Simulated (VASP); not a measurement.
# I (Fmmm) in VASP: single point with r2SCAN

Aim: the single point of I with r2SCAN.

All numbers are computed with VASP 6.6.1; they aren't measurements. Logs are shortened: lines on timing, memory, paths and dates and some standing lists are left out, and cuts for length are marked.

### Step 1. The cell of the first run

Symmetry: Fmmm, No. 69, orthorhombic system. Conventional cell: a = 3.539 Å, b = 4.746 Å, c = 6.017 Å, α = 90.00°, β = 90.00°, γ = 90.00°. I (site symmetry mmm) has 14 I at 2.96 to 3.83 Å within 3.9 Å.

### Step 2. Single point, r2SCAN

Input file POSCAR:

```
I
1.0
    0.0000000000      2.3731670717      3.0083300589
    1.7695847003      0.0000000000      3.0083300589
    1.7695847003      2.3731670717      0.0000000000
I
1
Direct
    0.0000000000      0.0000000000      0.0000000000
```

Input file INCAR.step1:

```
  PREC = Accurate
  ENCUT = 550
  ISMEAR = 0
  SIGMA = 0.1
  LREAL = F
  LASPH = T
  NELM = 120
  NBANDS = 10
  GGA = PE
  ALGO = Normal
  EDIFF = 1E-5
  LWAVE = T
  LCHARG = F
  GGA_COMPAT = F
```

Input file INCAR.step2:

```
  PREC = Accurate
  ENCUT = 550
  EDIFF = 1E-6
  ISMEAR = 0
  SIGMA = 0.1
  LREAL = F
  LASPH = T
  NELM = 120
  ALGO = Normal
  ISIF = 2
  LWAVE = F
  LCHARG = F
  METAGGA = R2SCAN
  LMIXTAU = T
  NBANDS = 10
  ISTART = 1
  GGA_COMPAT = F
```

Input file KPOINTS:

```
regular mesh
0
Gamma
  6 6 6
```

Potentials or basis: VASP PAW PBE potentials, release 64 (I).

On the command line:

```console
$ cat potpaw_PBE.64/I/POTCAR > POTCAR
$ cp INCAR.step1 INCAR
$ mpirun -np 1 vasp_std > vasp.out
$ cp INCAR.step2 INCAR
$ mpirun -np 1 vasp_std > vasp.out
```

OUTCAR:

```text
PREC = Accurate
   ENCUT = 550
   EDIFF = 1E-6
   ISMEAR = 0
   LREAL = F
   LASPH = T
   NELM = 120
   ISIF = 2
   METAGGA = R2SCAN
   ISTART = 1

 ion  position               nearest neighbor table
   1  0.000  0.000  0.000-

  LATTYP: Found a face centered orthorhombic cell.
 ALAT       =     3.5391694006
 B/A-ratio  =     1.3410870196
 C/A-ratio  =     1.7000203824

  Lattice vectors:

 A1 = (   0.0000000000,   2.3731670717,   3.0083300589)
 A2 = (   1.7695847003,   0.0000000000,   3.0083300589)
 A3 = (   1.7695847003,   2.3731670717,   0.0000000000)

Analysis of symmetry for initial positions (statically):
=====================================================================
 Subroutine PRICEL returns:
 Original cell was already a primitive cell.

 Routine SETGRP: Setting up the symmetry group for a
 face centered orthorhombic supercell.

 Subroutine GETGRP returns: Found  8 space group operations
 (whereof  8 operations were pure point group operations)
 out of a pool of  8 trial point group operations.

The static configuration has the point symmetry D_2h.

Analysis of symmetry for dynamics (positions and initial velocities):
=====================================================================
 Subroutine PRICEL returns:
 Original cell was already a primitive cell.

 Routine SETGRP: Setting up the symmetry group for a
 face centered orthorhombic supercell.

 Subroutine GETGRP returns: Found  8 space group operations
 (whereof  8 operations were pure point group operations)
 out of a pool of  8 trial point group operations.

The dynamic configuration has the point symmetry D_2h.

 Subroutine INISYM returns: Found  8 space group operations
 (whereof  8 operations are pure point group operations),
 and found     1 'primitive' translations

----------------------------------------------------------------------------------------

                                     Primitive cell

  volume of cell :      25.2671

  direct lattice vectors                    reciprocal lattice vectors
     0.000000000  2.373167072  3.008330059    -0.282552172  0.210688917  0.166205167
     1.769584700  0.000000000  3.008330059     0.282552172 -0.210688917  0.166205167
     1.769584700  2.373167072  0.000000000     0.282552172  0.210688917 -0.166205167

  length of vectors
     3.831706107  3.490197667  2.960295925     0.389678979  0.389678979  0.389678979

  position of ions in fractional coordinates (direct lattice)
[... 82 lines left out ...]
   NFREE  =      0    steps in history (QN), initial steepest desc. (CG)
   ISIF   =      2    stress and relaxation
   ISYM   =      2    0-nonsym 1-usesym 2-fastsym
   POTIM  = 0.5000    time-step for ionic-motion
   TEBEG  =    0.0;   TEEND  =   0.0 temperature during run
   PSTRESS=    0.0 pullay stress
   NELECT =       7.0000    total number of electrons
   NUPDOWN=      -1.0000    fix difference up-down
   EMIN   =  10.00;   EMAX   =-10.00  energy-range for DOS
   EFERMI =   0.00;   METHOD = LEGACY
   ISMEAR =     0;   SIGMA  =   0.10  broadening in eV -4-tet -1-fermi 0-gaus
   EFERMI_NEDOS =   21; number of points for ismear=-14 and -15
   IALGO  =     38    algorithm
   IMIX   =      4    mixing-type and parameters
     AMIX     =   0.40;   BMIX     =  1.00
     AMIX_MAG =   1.60;   BMIX_MAG =  1.00
  volume/ion in A,a.u.               =      25.27       170.51
  Fermi-wavevector in a.u.,A,eV,Ry     =   1.067225  2.016762 15.496603  1.138968
  Thomas-Fermi vector in A             =   2.202834
   LORBIT       =      0    0 simple, 1 ext, 2 COOP (PROOUT), +10 PAW based schemes
   METAGGA = R2SCAN    functional components
   LHFCALC =     F    Hartree Fock is set to
   AEXX    =    0.0000 exact exchange contribution
   IVDW    =     0    specifies the selected vdW correction
   LEPSILON=     F    determine dielectric tensor
   LRPA    =     F    only Hartree local field effects (RPA)
 non-spin polarized calculation
 Gauss-broadening in eV      SIGMA  =   0.10
  energy-cutoff  :      550.00
  volume of cell :       25.27
 maximum number of plane-waves:       751
 NGX is ok and might be reduce to    30

 number of electron       7.0000000 magnetization

 Free energy of the ion-electron system (eV)
  ---------------------------------------------------
  ext. energy  EPLUGINS =         0.00000000
  ---------------------------------------------------
  free energy    TOTEN  =       -23.64801031 eV

  energy without entropy =      -23.64429225  energy(sigma->0) =      -23.64615128

 E-fermi :   9.4031     XC(G=0): -11.0833

 val. band max:        9.3542650457   @ k =  -0.3333   0.5000   0.1667
 cond. band min:       9.4510310881   @ k =   0.3333   0.0000   0.1667
 fundamental gap:      0.0967660424
 Fermi energy:         9.4031397584

 k-point     1 :       0.0000    0.0000    0.0000
  band No.  band energies     occupation
      1      -7.8015      2.00000
      2       8.6247      2.00000
      3      11.5171      0.00000
      4      12.6013      0.00000
      5      15.9543      0.00000
      6      18.5142      0.00000
      7      21.2666      0.00000
      8      21.9108      0.00000
      9      22.5430      0.00000
     10      23.3907      0.00000
[... 287 lines left out ...]
 k-point    24 :       0.5000    0.3333    0.1667
  band No.  band energies     occupation
      1      -5.9746      2.00000
      2       3.8281      2.00000
      3       8.4802      2.00000
      4       9.4747      0.31137
      5      17.4447      0.00000
      6      20.1363      0.00000
      7      21.3902      0.00000
      8      22.2832      0.00000
      9      23.7096      0.00000
     10      26.5007      0.00000

 [... further k-points ...]

------------------------ aborting loop because EDIFF is reached ----------------------------------------

  FORCE on cell =-STRESS in cart. coord.  units (eV):
  Direction    XX          YY          ZZ          XY          YZ          ZX
  --------------------------------------------------------------------------------------
  -------------------------------------------------------------------------------------
  Total        3.9533520      3.8916287      3.9259671     -0.0000000      0.0000000      0.0000000
  in kB      250.6807097    246.7668592    248.9442457     -0.0000000      0.0000000      0.0000000
  external PRESSURE =     248.7972716 kB  Pullay stress =       0.0000000 kB

 VOLUME and BASIS-vectors are now :
 -----------------------------------------------------------------------------
  energy-cutoff  :      550.00
  volume of cell :       25.27
      direct lattice vectors                 reciprocal lattice vectors
     0.000000000  2.373167072  3.008330059    -0.282552172  0.210688917  0.166205167
     1.769584700  0.000000000  3.008330059     0.282552172 -0.210688917  0.166205167
     1.769584700  2.373167072  0.000000000     0.282552172  0.210688917 -0.166205167

 POSITION                                       TOTAL-FORCE (eV/Angst)
 -----------------------------------------------------------------------------------
      0.00000      0.00000      0.00000        -0.000000      0.000000      0.000000
 -----------------------------------------------------------------------------------
    total drift:                                0.000000      0.000000     -0.000000

  FREE ENERGIE OF THE ION-ELECTRON SYSTEM (eV)
  ---------------------------------------------------
  free  energy   TOTEN  =       -23.6480103150 eV

  energy  without entropy=      -23.6442922450  energy(sigma->0) =      -23.64615128
```

OSZICAR.step1:

```text
N       E                     dE             d eps       ncg     rms          rms(c)
DAV:   1     0.203864917139E+02    0.20386E+02   -0.27819E+03   920   0.546E+02
DAV:   2     0.120249450742E-02   -0.20385E+02   -0.19563E+02  1248   0.907E+01
DAV:   3    -0.662614031234E+00   -0.66382E+00   -0.65651E+00  1150   0.155E+01
DAV:   4    -0.666964382111E+00   -0.43504E-02   -0.43492E-02  1180   0.151E+00
DAV:   5    -0.667002233141E+00   -0.37851E-04   -0.37851E-04  1176   0.125E-01    0.961E+00
DAV:   6    -0.656749881669E+00    0.10252E-01   -0.95625E-03  1084   0.496E-01    0.584E+00
DAV:   7    -0.653907813781E+00    0.28421E-02   -0.18229E-02  1040   0.712E-01    0.997E-02
DAV:   8    -0.653765748158E+00    0.14207E-03   -0.14505E-03  1042   0.231E-01    0.392E-02
DAV:   9    -0.653768556652E+00   -0.28085E-05   -0.24894E-05  1156   0.350E-02
   1 F= -.65376856E+00 E0= -.65201026E+00  d E =-.351660E-02
```

Run time: 78 s. Hardware: 1 thread of Intel Xeon (Emerald Rapids), shared host; peak memory 0.16 GiB.

What came out:

| Quantity | Value |
| --- | --- |
| Free energy | -23.6480 eV |
| Pressure | 24.9 GPa |
| Band gap on the k mesh | zero (an odd number of electrons rules out a gap without spin polarisation) |

Stress tensor (GPa, compression positive):
```
25.07  0.00  0.00
 0.00 24.68  0.00
 0.00  0.00 24.89
```

Levels at points of the mesh, in eV from the Fermi level:
| k point | band 1 | band 2 | band 3 | band 4 | band 5 | band 6 | band 7 | band 8 |
| --- | --- | --- | --- | --- | --- | --- | --- | --- |
| (0.00, 0.00, 0.00) | -17.20 | -0.78 | 2.11 | 3.20 | 6.55 | 9.11 | 11.86 | 12.51 |
| (0.50, 0.00, 0.00) | -13.72 | -8.04 | -2.22 | 1.83 | 4.45 | 7.86 | 14.66 | 15.89 |
| (0.50, 0.50, 0.00) | -15.57 | -7.62 | 0.66 | 2.34 | 7.33 | 8.10 | 15.56 | 17.05 |
| (0.50, 0.00, 0.50) | -12.28 | -7.92 | -2.82 | 0.61 | 4.53 | 7.28 | 11.73 | 11.96 |
| (0.00, 0.50, 0.50) | -11.10 | -6.44 | -4.27 | -3.13 | 2.98 | 3.07 | 15.72 | 15.75 |

Caveat: the k points lie up to 0.41 Å⁻¹ apart, too coarse for converged energies and pressures of a metal; the PAW data sets were made with another functional, which shifts forces and pressure a little; spin-orbit coupling is left out, which moves the levels of the heavy elements; an odd number of electrons without spin polarisation forces a metal; a magnetic or distorted state may lie lower.

The gap in the log of VASP goes by the Fermi energy; the results here count the filled bands.